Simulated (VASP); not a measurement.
**InAs: single point with PBE+D3(BJ)**

The system is InAs, a slab with vacuum.

```
CELL_PARAMETERS angstrom
4.33536 0.00000 0.00000
-2.16768 3.75453 0.00000
0.00000 0.00000 18.83906
ATOMIC_POSITIONS crystal
In 0.33333 0.66667 0.27440
In 0.22222 0.77778 0.52015
As 0.66667 0.33333 0.23887
As 0.55556 0.44444 0.48461
```

```
Program             : VASP 6.6.1
Task                : single point
Functional          : PBE
Dispersion          : D3(BJ)
Potentials or basis : VASP PAW PBE potentials, release 64 (In_d, As)
Cutoff              : 400 eV
k mesh              : 6 × 6 × 1
Occupations         : gaussian, width 0.05 eV
Spin                : no spin polarisation
```

| Quantity | Value |
| --- | --- |
| Largest force | 0.130 eV/Å |
| Band gap on the k mesh | 0.09 eV, indirect (least direct gap 0.11 eV) |
| Dispersion energy per atom | -0.177 eV |

Forces on the atoms (eV/Å):
```
In   0.012 -0.007  0.119
In   0.018 -0.010  0.004
As   0.036 -0.021 -0.019
As  -0.066  0.038 -0.105
```

Levels at points of the mesh, in eV from the valence-band top:
```
           k point  band 14  band 15  band 16  band 17  band 18  band 19  band 20  band 21  band 22  band 23
(0.00, 0.00, 0.00)    -2.23    -0.80    -0.80    -0.02    -0.02     0.09     0.84     2.40     3.91     4.18
(0.50, 0.00, 0.00)    -5.03    -2.04    -1.40    -1.24    -0.41     0.89     1.52     2.10     2.77     5.00
(0.50, 0.50, 0.00)    -5.03    -2.04    -1.33    -1.25    -0.45     0.73     1.71     2.06     2.80     4.95
```

It took 2.4 min on 1 thread of Intel(R) Xeon(R) Platinum 8488C (Sapphire Rapids), with other jobs on the host, peak memory 0.34 GiB.

Caveat: spin-orbit coupling is left out, which moves the levels of the heavy elements.
